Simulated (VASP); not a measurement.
# SiB6 in VASP: notebook

SiB6 is run at these levels: PBE; tasks: single point.

Everything below comes from runs of VASP 6.6.1. Logs are shortened: lines on timing, memory, paths and dates and some standing lists are left out, and cuts for length are marked.

### Step 1. The cell of the first run

It takes space group P6/mmm (No. 191, hexagonal). Conventional cell: a = 3.994 Å, b = 3.994 Å, c = 7.085 Å, α = 90.00°, β = 90.00°, γ = 120.00°. Si (site symmetry 6/mmm) has 8 B at 1.97 to 2.00 Å within 2.6 Å. B (site symmetry mmm) has 4 B at 2.00 Å and 2 Si at 2.00 Å within 2.6 Å. Within 2.1 Å of B (site symmetry 6mm) lie 1 B at 1.57 Å and 1 Si at 1.97 Å. B (site symmetry 6/mmm) has 2 B at 1.57 Å within 2.1 Å.

The cell was generated, and may not be a known phase.

### Step 2. Single point, PBE

Contents of INCAR:

```
SYSTEM = SiB6
ALGO = Normal
EDIFF = 1E-6
ENCUT = 500
GGA = PE
GGA_COMPAT = .FALSE.
ISIF = 2
ISMEAR = 0
LASPH = .TRUE.
LCHARG = .TRUE.
LELF = .TRUE.
LREAL = .FALSE.
LVHAR = .TRUE.
LWAVE = .FALSE.
NBANDS = 20
NELM = 120
PREC = Accurate
SIGMA = 0.2
```

Contents of KPOINTS:

```
k-points
0
G
  5 5 3
  0 0 0
```

Contents of POSCAR:

```
SiB6
1.0
    3.9940905342      0.0000000000      0.0000000000
   -1.9970452671      3.4589838676      0.0000000000
    0.0000000000      0.0000000000      7.0853469116
Si B
1 6
Direct
    0.0000000000      0.0000000000      0.0000000000
    0.5000000000      0.0000000000      0.0000000000
    0.0000000000      0.5000000000      0.0000000000
    0.5000000000      0.5000000000      0.0000000000
    0.0000000000      0.0000000000      0.2777508230
    0.0000000000      0.0000000000      0.7222491770
    0.0000000000      0.0000000000      0.5000000000
```

Potentials or basis: VASP PAW PBE potentials, release 64 (Si, B).

Started as:

```console
$ cat potpaw_PBE.64/Si/POTCAR potpaw_PBE.64/B/POTCAR > POTCAR
$ mpirun -np 1 vasp_std > vasp.out
```

OUTCAR:

```text
SYSTEM = SiB6
   EDIFF = 1E-6
   ENCUT = 500
   GGA = PE
   ISIF = 2
   ISMEAR = 0
   LASPH = .TRUE.
   LREAL = .FALSE.
   NELM = 120
   PREC = Accurate

 ion  position               nearest neighbor table
   1  0.000  0.000  0.000-   5 1.97   6 1.97   3 2.00   4 2.00   3 2.00   4 2.00   2 2.00   2 2.00

   2  0.500  0.000  0.000-   3 2.00   4 2.00   4 2.00   3 2.00   1 2.00   1 2.00
   3  0.000  0.500  0.000-   1 2.00   2 2.00   1 2.00   2 2.00   4 2.00   4 2.00
   4  0.500  0.500  0.000-   1 2.00   2 2.00   2 2.00   1 2.00   3 2.00   3 2.00
   5  0.000  0.000  0.278-   7 1.57   1 1.97
   6  0.000  0.000  0.722-   7 1.57   1 1.97
   7  0.000  0.000  0.500-   5 1.57   6 1.57

  LATTYP: Found a hexagonal cell.
 ALAT       =     3.9940905342
 C/A-ratio  =     1.7739575132

  Lattice vectors:

 A1 = (   3.9940905342,   0.0000000000,   0.0000000000)
 A2 = (  -1.9970452671,   3.4589838676,   0.0000000000)
 A3 = (   0.0000000000,   0.0000000000,   7.0853469116)

Analysis of symmetry for initial positions (statically):
=====================================================================
 Subroutine PRICEL returns:
 Original cell was already a primitive cell.

 Routine SETGRP: Setting up the symmetry group for a
 hexagonal supercell.

 Subroutine GETGRP returns: Found 24 space group operations
 (whereof 24 operations were pure point group operations)
 out of a pool of 24 trial point group operations.

The static configuration has the point symmetry D_6h.

Analysis of symmetry for dynamics (positions and initial velocities):
=====================================================================
 Subroutine PRICEL returns:
 Original cell was already a primitive cell.

 Routine SETGRP: Setting up the symmetry group for a
 hexagonal supercell.

 Subroutine GETGRP returns: Found 24 space group operations
 (whereof 24 operations were pure point group operations)
 out of a pool of 24 trial point group operations.

The dynamic configuration has the point symmetry D_6h.

 Subroutine INISYM returns: Found 24 space group operations
 (whereof 24 operations are pure point group operations),
 and found     1 'primitive' translations

----------------------------------------------------------------------------------------

                                     Primitive cell

  volume of cell :      97.8876

  direct lattice vectors                    reciprocal lattice vectors
     3.994090534  0.000000000  0.000000000     0.250369888  0.144551122  0.000000000
    -1.997045267  3.458983868  0.000000000     0.000000000  0.289102245  0.000000000
     0.000000000  0.000000000  7.085346912     0.000000000  0.000000000  0.141136350

  length of vectors
     3.994090534  3.994090534  7.085346912     0.289102245  0.289102245  0.141136350

  position of ions in fractional coordinates (direct lattice)
     0.000000000  0.000000000  0.000000000
     0.500000000  0.000000000  0.000000000
     0.000000000  0.500000000  0.000000000
     0.500000000  0.500000000  0.000000000
     0.000000000  0.000000000  0.277750823
     0.000000000  0.000000000  0.722249177
     0.000000000  0.000000000  0.500000000

  ion indices of the primitive-cell ions
   primitive index   ion index
                 1           1
                 2           2
                 3           3
                 4           4
                 5           5
                 6           6
                 7           7

----------------------------------------------------------------------------------------

 KPOINTS: k-points

Automatic generation of k-mesh.
 Grid dimensions read from file:
 generate k-points for:    5    5    3

 Generating k-lattice:

  Cartesian coordinates                     Fractional coordinates (reciprocal lattice)
     0.050073978  0.028910224  0.000000000     0.200000000  0.000000000  0.000000000
     0.000000000  0.057820449  0.000000000     0.000000000  0.200000000  0.000000000
     0.000000000  0.000000000  0.047045450     0.000000000  0.000000000  0.333333333

  Length of vectors
     0.057820449  0.057820449  0.047045450

  Shift w.r.t. Gamma in fractional coordinates (k-lattice)
     0.000000000  0.000000000  0.000000000

 Subroutine IBZKPT returns following result:
 ===========================================

 Found     10 irreducible k-points:

 Following reciprocal coordinates:
            Coordinates               Weight
  0.000000  0.000000  0.000000      1.000000
  0.200000  0.000000  0.000000      6.000000
  0.400000  0.000000  0.000000      6.000000
  0.200000  0.200000  0.000000      6.000000
  0.400000  0.200000  0.000000      6.000000
  0.000000  0.000000  0.333333      2.000000
  0.200000  0.000000  0.333333     12.000000
  0.400000  0.000000  0.333333     12.000000
  0.200000  0.200000  0.333333     12.000000
  0.400000  0.200000  0.333333     12.000000
   k-points           NKPTS =     10   k-points in BZ     NKDIM =     10   number of bands    NBANDS=     20
   number of dos      NEDOS =    301   number of ions     NIONS =      7
   total plane-waves  NPLWV =  48600
   dimension x,y,z NGX =    30 NGY =   30 NGZ =   54
   dimension x,y,z NGXF=    60 NGYF=   60 NGZF=  108
   ions per type =               1   6
   NGX,Y,Z   is equivalent  to a cutoff of  12.49, 12.49, 12.67 a.u.
   NGXF,Y,Z  is equivalent  to a cutoff of  24.97, 24.97, 25.34 a.u.
 SYSTEM =  SiB6
   PREC   = accura    normal or accurate (medium, high low for compatibility)
   ISTART =      0    job   : 0-new  1-cont  2-samecut
   ICHARG =      2    charge: 1-file 2-atom 10-const
   ISPIN  =      1    spin polarized calculation?
   LNONCOLLINEAR =      F non collinear calculations
   LSORBIT =      F    spin-orbit coupling
   LASPH  =      T    aspherical Exc in radial PAW
   ENCUT  =  500.0 eV  36.75 Ry    6.06 a.u.   7.28  7.28 12.92*2*pi/ulx,y,z
   NELM   =    120;   NELMIN=  2; NELMDL= -5     # of ELM steps
   EDIFF  = 0.1E-05   stopping-criterion for ELM
   LREAL  =      F    real-space projection
   EDIFFG = 0.1E-04   stopping-criterion for IOM
   NSW    =      0    number of steps for IOM
   IBRION =     -1    ionic relax: 0-MD 1-quasi-New 2-CG
   NFREE  =      0    steps in history (QN), initial steepest desc. (CG)
   ISIF   =      2    stress and relaxation
   ISYM   =      2    0-nonsym 1-usesym 2-fastsym
   POTIM  = 0.5000    time-step for ionic-motion
   TEBEG  =    0.0;   TEEND  =   0.0 temperature during run
   PSTRESS=    0.0 pullay stress
   NELECT =      22.0000    total number of electrons
   NUPDOWN=      -1.0000    fix difference up-down
   EMIN   =  10.00;   EMAX   =-10.00  energy-range for DOS
   EFERMI =   0.00;   METHOD = LEGACY
   ISMEAR =     0;   SIGMA  =   0.20  broadening in eV -4-tet -1-fermi 0-gaus
   EFERMI_NEDOS =   21; number of points for ismear=-14 and -15
   IALGO  =     38    algorithm
   IMIX   =      4    mixing-type and parameters
     AMIX     =   0.40;   BMIX     =  1.00
     AMIX_MAG =   1.60;   BMIX_MAG =  1.00
  volume/ion in A,a.u.               =      13.98        94.37
  Fermi-wavevector in a.u.,A,eV,Ry     =   0.995344  1.880927 13.479424  0.990710
  Thomas-Fermi vector in A             =   2.127358
   LORBIT       =      0    0 simple, 1 ext, 2 COOP (PROOUT), +10 PAW based schemes
   GGA     = PE    functional components
   LHFCALC =     F    Hartree Fock is set to
   AEXX    =    0.0000 exact exchange contribution
   IVDW    =     0    specifies the selected vdW correction
   LEPSILON=     F    determine dielectric tensor
   LRPA    =     F    only Hartree local field effects (RPA)
 non-spin polarized calculation
 Gauss-broadening in eV      SIGMA  =   0.20
  energy-cutoff  :      500.00
  volume of cell :       97.89
 maximum number of plane-waves:      2522
 NGX is ok and might be reduce to    30

 number of electron      21.9999999 magnetization

 Free energy of the ion-electron system (eV)
  ---------------------------------------------------
  ext. energy  EPLUGINS =         0.00000000
  ---------------------------------------------------
  free energy    TOTEN  =       -33.99540221 eV

  energy without entropy =      -33.90256868  energy(sigma->0) =      -33.94898544

 E-fermi :   2.1418     XC(G=0):  -8.8614

 val. band max:        2.0511399982   @ k =   0.2000   0.0000   0.0000
 cond. band min:       2.1645336175   @ k =   0.2000   0.0000   0.3333
 fundamental gap:      0.1133936192
 Fermi energy:         2.1417894636

 k-point     1 :       0.0000    0.0000    0.0000
  band No.  band energies     occupation
      1     -12.1381      2.00000
      2      -5.9458      2.00000
      3      -5.8041      2.00000
      4      -4.1915      2.00000
      5      -4.1915      2.00000
      6      -3.5230      2.00000
[... 12 lines left out ...]
     19       8.7419      0.00000
     20       9.6723      0.00000

 k-point     2 :       0.2000    0.0000    0.0000
  band No.  band energies     occupation
      1     -11.7497      2.00000
      2      -6.1041      2.00000
      3      -5.6448      2.00000
      4      -5.4899      2.00000
      5      -4.4212      2.00000
      6      -4.1363      2.00000
[... 12 lines left out ...]
     19       8.8721      0.00000
     20       9.5878      0.00000

 k-point     3 :       0.4000    0.0000    0.0000
  band No.  band energies     occupation
      1     -10.6461      2.00000
      2      -8.4298      2.00000
      3      -5.4976      2.00000
      4      -4.8065      2.00000
      5      -4.7235      2.00000
      6      -4.6385      2.00000
[... 12 lines left out ...]
     19       8.2644      0.00000
     20       8.8754      0.00000

 k-point     4 :       0.2000    0.2000    0.0000
  band No.  band energies     occupation
      1     -10.9926      2.00000
      2      -7.2686      2.00000
      3      -6.6268      2.00000
      4      -5.4780      2.00000
      5      -4.9729      2.00000
      6      -2.6348      2.00000
[... 107 lines left out ...]
 k-point     9 :       0.2000    0.2000    0.3333
  band No.  band energies     occupation
      1     -10.9876      2.00000
      2      -7.2542      2.00000
      3      -6.6251      2.00000
      4      -5.9796      2.00000
      5      -3.9553      2.00000
      6      -2.6298      2.00000
[... 12 lines left out ...]
     19       8.3361      0.00000
     20       8.8246      0.00000

 k-point    10 :       0.4000    0.2000    0.3333
  band No.  band energies     occupation
      1      -9.9086      2.00000
      2      -8.8044      2.00000
      3      -7.2030      2.00000
      4      -5.7295      2.00000
      5      -3.6492      2.00000
      6      -2.1764      2.00000
[... 12 lines left out ...]
     19       9.2794      0.00000
     20       9.3829      0.00000

------------------------ aborting loop because EDIFF is reached ----------------------------------------

  FORCE on cell =-STRESS in cart. coord.  units (eV):
  Direction    XX          YY          ZZ          XY          YZ          ZX
  --------------------------------------------------------------------------------------
  -------------------------------------------------------------------------------------
  Total       -0.0066914     -0.0066914     -0.1039821      0.0000000      0.0000000     -0.0000000
  in kB       -0.1095212     -0.1095212     -1.7019299      0.0000000      0.0000000     -0.0000000
  external PRESSURE =      -0.6403241 kB  Pullay stress =       0.0000000 kB

 VOLUME and BASIS-vectors are now :
 -----------------------------------------------------------------------------
  energy-cutoff  :      500.00
  volume of cell :       97.89
      direct lattice vectors                 reciprocal lattice vectors
     3.994090534  0.000000000  0.000000000     0.250369888  0.144551122  0.000000000
    -1.997045267  3.458983868  0.000000000     0.000000000  0.289102245  0.000000000
     0.000000000  0.000000000  7.085346912     0.000000000  0.000000000  0.141136350

 POSITION                                       TOTAL-FORCE (eV/Angst)
 -----------------------------------------------------------------------------------
      0.00000      0.00000      0.00000        -0.000000     -0.000000      0.000000
      1.99705      0.00000      0.00000        -0.000000     -0.000000      0.000000
     -0.99852      1.72949      0.00000        -0.000000     -0.000000      0.000000
      0.99852      1.72949      0.00000        -0.000000     -0.000000      0.000000
      0.00000      0.00000      1.96796         0.000000      0.000000     -0.010571
      0.00000      0.00000      5.11739        -0.000000      0.000000      0.010571
      0.00000      0.00000      3.54267        -0.000000     -0.000000      0.000000
 -----------------------------------------------------------------------------------
    total drift:                               -0.000000     -0.000000      0.000000

  FREE ENERGIE OF THE ION-ELECTRON SYSTEM (eV)
  ---------------------------------------------------
  free  energy   TOTEN  =       -33.9954022108 eV

  energy  without entropy=      -33.9025686772  energy(sigma->0) =      -33.94898544
```

It took 40 s on 1 thread of Intel Xeon 8481C, shared host; peak memory 0.2 GiB.

Results:

```
Free energy            : -33.9954 eV
Pressure               : -0.1 GPa
Largest force          : 0.011 eV/Å
Band gap on the k mesh : zero (bands 11 and 12 overlap by 1.30 eV)
```

Forces on the atoms (eV/Å):
```
Si   0.000  0.000  0.000
B    0.000  0.000  0.000
B    0.000  0.000  0.000
B    0.000  0.000  0.000
B    0.000  0.000 -0.011
B    0.000  0.000  0.011
B    0.000  0.000  0.000
```

Caveat: the k points lie up to 0.36 Å⁻¹ apart, too coarse for converged energies and pressures of a metal.

### Step 3. Single point, PBE

This run uses another cell than the first one, of 7.78 Å³/atom.

Contents of INCAR:

```
SYSTEM = SiB6
PREC = Accurate
ENCUT = 500
EDIFF = 1E-6
ISMEAR = 0
SIGMA = 0.2
LREAL = .FALSE.
LASPH = .TRUE.
NELM = 120
ALGO = Normal
ISIF = 2
LWAVE = .FALSE.
LCHARG = .FALSE.
GGA = PE
NBANDS = 20
GGA_COMPAT = .FALSE.
```

Contents of KPOINTS:

```
regular mesh
0
G
  5 5 4
  0 0 0
```

Contents of POSCAR:

```
SiB6
1.0
    3.6125581325      0.0000000027      0.0000000000
   -1.8062790685      3.1285671140      0.0000000000
    0.0000000000      0.0000000000      4.8178948781
Si B
1 6
Direct
    0.0000000000      0.0000000000      0.5000000000
    0.4998896607      0.5001103393      0.1931571300
    0.4998896607      0.9997793214      0.1931571300
    0.0002206786      0.5001103393      0.1931571300
    0.5001103393      0.4998896607      0.8068428700
    0.9997793214      0.4998896607      0.8068428700
    0.5001103393      0.0002206786      0.8068428700
```

Potentials or basis: VASP PAW PBE potentials, release 64 (Si, B).

Started as:

```console
$ cat potpaw_PBE.64/Si/POTCAR potpaw_PBE.64/B/POTCAR > POTCAR
$ mpirun -np 1 vasp_std > vasp.out
```

Run time: 35 s. Hardware: 1 thread of Intel Xeon 8481C, shared host; peak memory 0.16 GiB.

The run converged. Its results:

| Property | Result |
| --- | --- |
| Free energy | -40.1810 eV |
| Pressure | 0.2 GPa |
| Largest force | 0.023 eV/Å |
| Band gap on the k mesh | zero (bands 11 and 12 overlap by 2.03 eV) |

Forces on the atoms (eV/Å):
```
Si   0.000  0.000  0.000
B    0.020 -0.011  0.001
B    0.000  0.023  0.001
B   -0.020 -0.011  0.001
B   -0.020  0.011 -0.001
B    0.020  0.011 -0.001
B    0.000 -0.023 -0.001
```

Stress tensor (GPa, compression positive):
```
0.28 0.00 0.00
0.00 0.28 0.00
0.00 0.00 0.11
```

Levels at points of the mesh, in eV from the Fermi level:
```tsv
k point	band 8	band 9	band 10	band 11	band 12	band 13	band 14	band 15
(0.00, 0.00, 0.00)	-1.69	-1.69	-1.66	-1.66	0.99	1.03	1.03	3.49
(0.00, 0.00, 0.50)	-3.60	-3.60	-2.48	-1.30	-1.30	0.01	0.01	2.35
```

Caveat: the k points lie up to 0.40 Å⁻¹ apart, too coarse for converged energies and pressures of a metal.

The gap in the log of VASP goes by the Fermi energy; the results here count the filled bands.